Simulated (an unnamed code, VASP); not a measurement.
# Two plane-wave programs on Te2Mo

File INCAR:

```
SYSTEM = Te2Mo
PREC = Accurate
ENCUT = 500
EDIFF = 1E-6
ISMEAR = 0
SIGMA = 0.05
LREAL = .FALSE.
LASPH = .TRUE.
NELM = 120
ALGO = Normal
ISIF = 2
LWAVE = .FALSE.
LCHARG = .TRUE.
GGA = PE
IVDW = 12
LELF = .TRUE.
LVHAR = .TRUE.
NBANDS = 35
GGA_COMPAT = .FALSE.
```

The input KPOINTS:

```
regular mesh
0
G
  9 9 2
  0 0 0
```

The input POSCAR:

```
Te2Mo
1.0
   -3.4951585384      0.0000000000      0.0000000000
   -1.7475792692     -3.0268960845      0.0000000000
   -0.5825264231      0.0000000000     17.4491234651
Te Mo
4 2
Direct
    0.2865703078      0.3333333333      0.2805781535
    0.2137437104      0.3333333333      0.7175377376
    0.3246461877      0.3333333333      0.0521228739
    0.2518195903      0.3333333333      0.4890824580
   -0.0641383843      0.0000000000      0.3848303057
   -0.1369649816      0.0000000000      0.8217898899
```

Input for the unnamed code:

```yaml
crystal:
  lattice:
    - [-3.4951585384, 0.0, 0.0]
    - [-1.7475792692, -3.0268960845, 0.0]
    - [-0.5825264231, 0.0, 17.4491234651]
  atoms:
    - { symbol: Te, position: [0.2865703078, 0.3333333333, 0.2805781535] }
    - { symbol: Te, position: [0.2137437104, 0.3333333333, 0.7175377376] }
    - { symbol: Te, position: [0.3246461877, 0.3333333333, 0.0521228739] }
    - { symbol: Te, position: [0.2518195903, 0.3333333333, 0.489082458] }
    - { symbol: Mo, position: [-0.0641383843, 0.0, 0.3848303057] }
    - { symbol: Mo, position: [-0.1369649816, 0.0, 0.8217898899] }
basis:
  ecutwfc: 420
kpoints:
  mp_grid: { grid: [9, 9, 2] }
hamiltonian:
  xc: pbe
  dispersion: d3bj
scf:
  occupations: { method: gaussian, width: 0.05 }
output:
  forces: true
  stress: true
  eigenvalues: true
```

Alike in both runs: task single point; functional PBE; dispersion D3(BJ); k mesh 9 × 9 × 2; occupations gaussian, width 0.05 eV; no spin polarisation.

```csv
,VASP,unnamed code
version,VASP 6.6.1,unnamed code
potentials or method,"VASP PAW PBE potentials, release 64 (Te, Mo_sv)","scalar-relativistic, plane waves, PAW"
plane-wave cutoff (eV),500,420
valence electrons in the cell,52,92
```

```csv
,VASP,unnamed code,unnamed code less VASP
gap on the k mesh at the Fermi level (eV),none,none,-
pressure (GPa),-5.2,-5.2,-0.01
"traceless stress, the component that is largest in VASP (GPa)",1.21,1.16,-0.045
rms of the force components (eV/Å),0.273,0.274,+0.0004
```

Atom by atom the forces differ by 0.004 eV/Å (rms over components). A gap of «none» marks a metal or a gap that the smearing closes. VASP's potentials hold 52 valence electrons a cell and the unnamed code's 92, so a difference there can come from the potentials and not from the codes.

Neither program's run includes spin-orbit coupling.

How long it took:

- unnamed code: 47 s of wall time on 2 threads of an Intel Xeon Platinum 8259CL (Skylake/Cascade Lake), started by `dft run input.yaml --threads 2 --pin off --max-ram 4096MiB --backend cpu --events-out ev --progress --plain --runs-dir out`.

Each time is that of a single run on a host shared with other jobs, which can slow it. A run may also have computed things that aren't shown. The unnamed code was a development build. These times show the scale of the cost.
